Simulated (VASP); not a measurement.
The system is CoCuBr3.

```
CELL_PARAMETERS angstrom
4.73180 0.00000 0.00000
0.00000 4.73180 0.00000
0.00000 0.00000 4.73180
ATOMIC_POSITIONS crystal
Co 0.00000 0.00000 0.00000
Cu 0.50000 0.50000 0.50000
Br 0.00000 0.50000 0.50000
Br 0.50000 0.00000 0.50000
Br 0.50000 0.50000 0.00000
```

* Program: VASP 6.6.1
* Task: relaxation of cell and atoms
* Functional: PBE
* Potentials or basis: VASP PAW PBE potentials, release 64 (Co, Cu, Br)
* Cutoff: 600 eV
* k mesh: 4 × 4 × 4
* Occupations: gaussian, width 0.1 eV
* Spin: collinear spin, ferromagnetic start
* Starting moments: [2.56, 0.0, 0.0, 0.0, 0.0] μB

At the start: pressure 10.5 GPa; volume 21.19 Å³/atom.

**Question.** Where does the relaxation end?

**Answer.** Over 3 steps the energy falls by 116.1 meV/atom and the volume is 25.40 Å³/atom (+19.9 %); space group Pm-3m (No. 221, to 0.1 Å) before and after; moment 2.49 μB per cell.

The path:
```
step  energy change (eV)  largest force (eV/Å)  pressure (GPa)  volume (Å³)
   1              0.0000                0.0000           10.47       105.94
   2             -0.5784                0.0000           -0.42       128.63
   3             -0.5805                0.0000            0.05       126.99
```

Final structure:
```xyz
5
Lattice="5.0264 0.0000 0.0000 0.0000 5.0264 0.0000 0.0000 0.0000 5.0264" Properties=species:S:1:pos:R:3 pbc="T T T"
Co    0.0000    0.0000    0.0000
Cu    2.5132    2.5132    2.5132
Br    0.0000    2.5132    2.5132
Br    2.5132    0.0000    2.5132
Br    2.5132    2.5132    0.0000
```

Caveat: the volume moved by over 15 % at a fixed basis, so the end points are rough.

Timing: the PBE cell relaxation behind this (5 atoms in its input) needed 3 min of wall time on one MPI rank of Intel Xeon 6975P-C (Granite Rapids). The command was `mpirun -np 1 vasp_std > vasp.out`. The host was shared with other jobs.
